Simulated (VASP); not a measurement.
# C3ClH3 in VASP: single point with PBEsol

Aim: the single point of C3ClH3 with PBEsol.

Program: VASP 6.6.1. These are calculated values, not measurements. Logs are shortened: lines on timing, memory, paths and dates and some standing lists are left out, and cuts for length are marked.

### 1 The cell of the first run

The cell holds a molecule in a box, 7 atoms: a = 14.544 Å, b = 15.044 Å, c = 15.544 Å, α = 90.00°, β = 90.00°, γ = 90.00°.

### 2 Single point, PBEsol

INCAR reads:

```
SYSTEM = H3C3Cl
ALGO = Normal
EDIFF = 1E-6
ENCUT = 520
GGA = PS
GGA_COMPAT = .FALSE.
ISIF = 2
ISMEAR = 0
LASPH = .TRUE.
LCHARG = .FALSE.
LREAL = .FALSE.
LWAVE = .FALSE.
NBANDS = 20
NELM = 120
NELMDL = -8
PREC = Accurate
SIGMA = 0.005
```

KPOINTS reads:

```
k-points
0
G
  1 1 1
  0 0 0
```

POSCAR reads:

```
H3C3Cl
1.0
   14.5438257926      0.0000000000      0.0000000000
    0.0000000000     15.0438257926      0.0000000000
    0.0000000000      0.0000000000     15.5438257926
C Cl H
3 1 3
Direct
    0.5769930000      0.4193497000      0.5318577000
    0.5221038800      0.4754831500      0.5103443300
    0.4556182900      0.5416919100      0.4849516800
    0.5096804200      0.6451010300      0.4522279800
    0.6256937600      0.3697739500      0.5508218500
    0.4092328100      0.5585531800      0.5381055500
    0.4146495400      0.5193389400      0.4298346500
```

Potentials or basis: VASP PAW PBE potentials, release 64 (C, Cl, H).

Started as:

```
$ cat potpaw_PBE.64/C/POTCAR potpaw_PBE.64/Cl/POTCAR potpaw_PBE.64/H/POTCAR > POTCAR
$ mpirun -np 1 vasp_gam > vasp.out
```

OUTCAR:

```text
SYSTEM = H3C3Cl
   EDIFF = 1E-6
   ENCUT = 520
   GGA = PS
   ISIF = 2
   ISMEAR = 0
   LASPH = .TRUE.
   LREAL = .FALSE.
   NELM = 120
   NELMDL = -8
   PREC = Accurate

 ion  position               nearest neighbor table
   1  0.577  0.419  0.532-   5 1.07   2 1.21
   2  0.522  0.475  0.510-   1 1.21   3 1.44
   3  0.456  0.542  0.485-   6 1.10   7 1.10   2 1.44   4 1.82
   4  0.510  0.645  0.452-   3 1.82
   5  0.626  0.370  0.551-   1 1.07
   6  0.409  0.559  0.538-   3 1.10
   7  0.415  0.519  0.430-   3 1.10

  LATTYP: Found a simple orthorhombic cell.
 ALAT       =    14.5438257926
 B/A-ratio  =     1.0343788496
 C/A-ratio  =     1.0687576993

  Lattice vectors:

 A1 = (  14.5438257926,   0.0000000000,   0.0000000000)
 A2 = (   0.0000000000,  15.0438257926,   0.0000000000)
 A3 = (   0.0000000000,   0.0000000000,  15.5438257926)

Analysis of symmetry for initial positions (statically):
=====================================================================
 Subroutine PRICEL returns:
 Original cell was already a primitive cell.

 Routine SETGRP: Setting up the symmetry group for a
 simple orthorhombic supercell.

 Subroutine GETGRP returns: Found  1 space group operations
 (whereof  1 operations were pure point group operations)
 out of a pool of  8 trial point group operations.

The static configuration has the point symmetry C_1 .

Analysis of symmetry for dynamics (positions and initial velocities):
=====================================================================
 Subroutine PRICEL returns:
 Original cell was already a primitive cell.

 Routine SETGRP: Setting up the symmetry group for a
 simple orthorhombic supercell.

 Subroutine GETGRP returns: Found  1 space group operations
 (whereof  1 operations were pure point group operations)
 out of a pool of  8 trial point group operations.

The dynamic configuration has the point symmetry C_1 .

 Subroutine INISYM returns: Found  1 space group operations
 (whereof  1 operations are pure point group operations),
 and found     1 'primitive' translations

----------------------------------------------------------------------------------------

[... 77 lines left out ...]
   NELM   =    120;   NELMIN=  2; NELMDL= -8     # of ELM steps
   EDIFF  = 0.1E-05   stopping-criterion for ELM
   LREAL  =      F    real-space projection
   EDIFFG = 0.1E-04   stopping-criterion for IOM
   NSW    =      0    number of steps for IOM
   IBRION =     -1    ionic relax: 0-MD 1-quasi-New 2-CG
   NFREE  =      0    steps in history (QN), initial steepest desc. (CG)
   ISIF   =      2    stress and relaxation
   ISYM   =      2    0-nonsym 1-usesym 2-fastsym
   POTIM  = 0.5000    time-step for ionic-motion
   TEBEG  =    0.0;   TEEND  =   0.0 temperature during run
   PSTRESS=    0.0 pullay stress
   NELECT =      22.0000    total number of electrons
   NUPDOWN=      -1.0000    fix difference up-down
   EMIN   =  10.00;   EMAX   =-10.00  energy-range for DOS
   EFERMI =   0.00;   METHOD = LEGACY
   ISMEAR =     0;   SIGMA  =   0.01  broadening in eV -4-tet -1-fermi 0-gaus
   EFERMI_NEDOS =   21; number of points for ismear=-14 and -15
   IALGO  =     38    algorithm
   IMIX   =      4    mixing-type and parameters
     AMIX     =   0.40;   BMIX     =  1.00
     AMIX_MAG =   1.60;   BMIX_MAG =  1.00
  volume/ion in A,a.u.               =     485.84      3278.64
  Fermi-wavevector in a.u.,A,eV,Ry     =   0.305036  0.576434  1.265979  0.093047
  Thomas-Fermi vector in A             =   1.177685
   LORBIT       =      0    0 simple, 1 ext, 2 COOP (PROOUT), +10 PAW based schemes
   GGA     = PS    functional components
   LHFCALC =     F    Hartree Fock is set to
   AEXX    =    0.0000 exact exchange contribution
   IVDW    =     0    specifies the selected vdW correction
   LEPSILON=     F    determine dielectric tensor
   LRPA    =     F    only Hartree local field effects (RPA)
 non-spin polarized calculation
 Gauss-broadening in eV      SIGMA  =   0.01
  energy-cutoff  :      520.00
  volume of cell :     3400.91
 maximum number of plane-waves:     45755
   NGX = 55   NGY = 55   NGZ = 57

 number of electron      22.0000000 magnetization

 Free energy of the ion-electron system (eV)
  ---------------------------------------------------
  ext. energy  EPLUGINS =         0.00000000
  ---------------------------------------------------
  free energy    TOTEN  =       -38.91759382 eV

  energy without entropy =      -38.91759382  energy(sigma->0) =      -38.91759382

 E-fermi :  -6.7265     XC(G=0):  -0.4182

 val. band max:       -6.7661938168   @ k =   0.0000   0.0000   0.0000
 cond. band min:      -1.5816856639   @ k =   0.0000   0.0000   0.0000
 fundamental gap:      5.1845081529
 Fermi energy:        -6.7265197704

 k-point     1 :       0.0000    0.0000    0.0000
  band No.  band energies     occupation
      1     -21.5671      2.00000
      2     -18.9835      2.00000
      3     -17.1376      2.00000
      4     -13.3078      2.00000
      5     -11.9023      2.00000
      6     -11.6064      2.00000
[... 12 lines left out ...]
     19       0.6316      0.00000
     20       0.6882      0.00000

------------------------ aborting loop because EDIFF is reached ----------------------------------------

  FORCE on cell =-STRESS in cart. coord.  units (eV):
  Direction    XX          YY          ZZ          XY          YZ          ZX
  --------------------------------------------------------------------------------------
  -------------------------------------------------------------------------------------
  Total       -0.0609085     -0.4807116      0.0653173     -0.2254141      0.2044243      0.0693934
  in kB       -0.0286942     -0.2264646      0.0307712     -0.1061932      0.0963049      0.0326914
  external PRESSURE =      -0.0747959 kB  Pullay stress =       0.0000000 kB

 VOLUME and BASIS-vectors are now :
 -----------------------------------------------------------------------------
  energy-cutoff  :      520.00
  volume of cell :     3400.91
      direct lattice vectors                 reciprocal lattice vectors
    14.543825793  0.000000000  0.000000000     0.068757699  0.000000000  0.000000000
     0.000000000 15.043825793  0.000000000     0.000000000  0.066472453  0.000000000
     0.000000000  0.000000000 15.543825793     0.000000000  0.000000000  0.064334226

 POSITION                                       TOTAL-FORCE (eV/Angst)
 -----------------------------------------------------------------------------------
      8.39169      6.30862      8.26710        -0.029257      0.028186     -0.012698
      7.59339      7.15309      7.93270        -0.154464      0.186169     -0.071435
      6.62643      8.14912      7.53800         0.373531      0.162060     -0.039360
      7.41270      9.70479      7.02935        -0.132231     -0.281121      0.092580
      9.09998      5.56281      8.56188         0.090040     -0.095148      0.037742
      5.95181      8.40278      8.36422        -0.079023      0.037860      0.103354
      6.03059      7.81284      6.68127        -0.068597     -0.038007     -0.110182
 -----------------------------------------------------------------------------------
    total drift:                                0.000273     -0.000097      0.000011

  FREE ENERGIE OF THE ION-ELECTRON SYSTEM (eV)
  ---------------------------------------------------
  free  energy   TOTEN  =       -38.9175938223 eV

  energy  without entropy=      -38.9175938223  energy(sigma->0) =      -38.91759382
```

Wall time 6.5 min (1 thread of Intel Xeon 8481C, shared host); peak memory 2.1 GiB.

Results:

| Property | Result |
| --- | --- |
| Free energy | -38.9176 eV |
| Largest force | 0.409 eV/Å |
| Gap between the frontier levels | 5.18 eV |

Forces on the atoms (eV/Å):
```
C   -0.029  0.028 -0.013
C   -0.154  0.186 -0.071
C    0.374  0.162 -0.039
Cl  -0.132 -0.281  0.093
H    0.090 -0.095  0.038
H   -0.079  0.038  0.103
H   -0.069 -0.038 -0.110
```

Caveat: the PAW data sets were made with another functional, which shifts forces and pressure a little.
